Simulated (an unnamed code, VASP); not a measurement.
# One calculation of Re, two programs

```
Re
1.0
     2.73919    0.00000    0.00000
    -1.36959    2.37221    0.00000
     0.00000    0.00000    4.41187
Re
2
Direct
  0.33333 0.66667 0.25000
  0.66667 0.33333 0.75000
```

Alike in both runs: task single point; functional LDA; k mesh 13 × 13 × 7; occupations fermi-dirac, width 0.1 eV; no spin polarisation.

|  | VASP | unnamed code |
| --- | --- | --- |
| version | VASP 6.6.1 | unnamed code |
| potentials or method | VASP PAW LDA potentials, release 64 (Re), cutoff 600 eV | plane waves (500 eV) with PAW, scalar-relativistic |
| valence electrons in the cell | 14 | 30 |

```csv
,VASP,unnamed code,unnamed code less VASP
pressure (GPa),1.7,0.0,-1.69
"traceless stress, the component that is largest in VASP (GPa)",-0.11,0.00,+0.110
```

LDA's correlation is that of Perdew and Zunger in VASP and of Perdew and Wang (1992) in the unnamed code. VASP's potentials hold 14 valence electrons a cell and the unnamed code's 30, so a difference there can come from the potentials and not from the codes.

Neither program's run includes spin-orbit coupling.

How long it took:

|  | VASP | unnamed code |
| --- | --- | --- |
| wall time | not given | 1.1 s |
| run on | 1 core | 2 threads |
| processor | Intel Xeon 6975P-C | Intel Xeon 6975P-C (Granite Rapids) |
| launch command | `mpirun -np 1 vasp_std > vasp.out` | `dft run input.yaml --threads 2 --pin off --max-ram 5120MiB --backend cpu --events-out ev --progress --plain --runs-dir out` |

Each run was timed once on a shared host, so it is rough. A time includes anything else that the run computed. The unnamed code was a development build.
